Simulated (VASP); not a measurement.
## CsBr: relaxation of cell and atoms with PBEsol

CsBr:

```xyz
2
Lattice="4.2422 0.0000 0.0000 0.0000 4.2422 0.0000 0.0000 0.0000 4.2422" Properties=species:S:1:pos:R:3 pbc="T T T"
Cs    0.0000    0.0000    0.0000
Br    2.1211    2.1211    2.1211
```

| Item | Value |
| --- | --- |
| Program | VASP 6.6.1 |
| Task | relaxation of cell and atoms |
| Functional | PBEsol |
| Potentials or basis | VASP PAW PBE potentials, release 64 (Cs_sv, Br) |
| Cutoff | 500 eV |
| k mesh | 6 × 6 × 6 |
| Occupations | gaussian, width 0.01 eV |
| Spin | no spin polarisation |
| Target pressure | -1 GPa |
| Dipole correction | no |
| Further INCAR settings | ALGO = Normal; EDIFF = 1e-07; IBRION = 2; EDIFFG = -0.001; NSW = 80; ISIF = 3 |

| Quantity | Value |
| --- | --- |
| Relaxed volume | 41.40 Å³/atom |
| Relaxed cell | a = 4.359 Å, b = 4.359 Å, c = 4.359 Å, α = 90.00°, β = 90.00°, γ = 90.00° |
| Space group after relaxing (to 0.1 Å) | Pm-3m (No. 221) |
| Energy change on relaxing (the run minimises the enthalpy) | +10.4 meV/atom |
| Ionic steps | 5 |
| Pressure after relaxing | -1.0 GPa |
| Band gap on the k mesh | 4.14 eV (least direct gap 4.16 eV) |

The path:
```tsv
step	energy change (eV)	largest force (eV/Å)	pressure (GPa)	volume (Å³)
1	0.0000	0.0000	0.06	76.34
2	0.0038	0.0000	-0.47	79.17
3	0.0299	0.0000	-1.16	84.15
4	0.0217	0.0000	-1.02	82.94
5	0.0208	0.0000	-1.00	82.80
```

Final structure:
```cif
data_structure
_symmetry_space_group_name_H-M 'P 1'
_symmetry_Int_Tables_number 1
_cell_length_a 4.3586
_cell_length_b 4.3586
_cell_length_c 4.3586
_cell_angle_alpha 90.000
_cell_angle_beta 90.000
_cell_angle_gamma 90.000
_cell_volume 82.80
loop_
_atom_site_label
_atom_site_type_symbol
_atom_site_fract_x
_atom_site_fract_y
_atom_site_fract_z
_atom_site_occupancy
Cs1 Cs 0.00000 0.00000 0.00000 1
Br1 Br 0.50000 0.50000 0.50000 1
```

Levels at points of the mesh, in eV from the valence-band top:
```tsv
k point	band 5	band 6	band 7	band 8	band 9	band 10	band 11	band 12
(0.00, 0.00, 0.00)	-6.43	-0.02	-0.02	-0.02	4.14	4.85	4.85	8.94
(0.50, 0.00, 0.00)	-6.34	-1.27	-0.20	-0.20	5.82	6.96	7.32	8.18
(0.50, 0.50, 0.00)	-6.28	-0.58	-0.58	0.00	5.11	5.34	7.11	7.11
(0.50, 0.50, 0.50)	-6.79	-1.10	-1.10	-1.10	8.03	8.03	8.03	8.79
```

It took 89 s on 1 thread of AMD EPYC 7R13, with other jobs on the host, peak memory 0.16 GiB.

Caveat: the cell is relaxed towards a set pressure, so the run minimises the enthalpy, not the energy; the PAW data sets were made with another functional, which shifts forces and pressure a little; spin-orbit coupling is left out, which moves the levels of the heavy elements. A k mesh can miss the band edges.
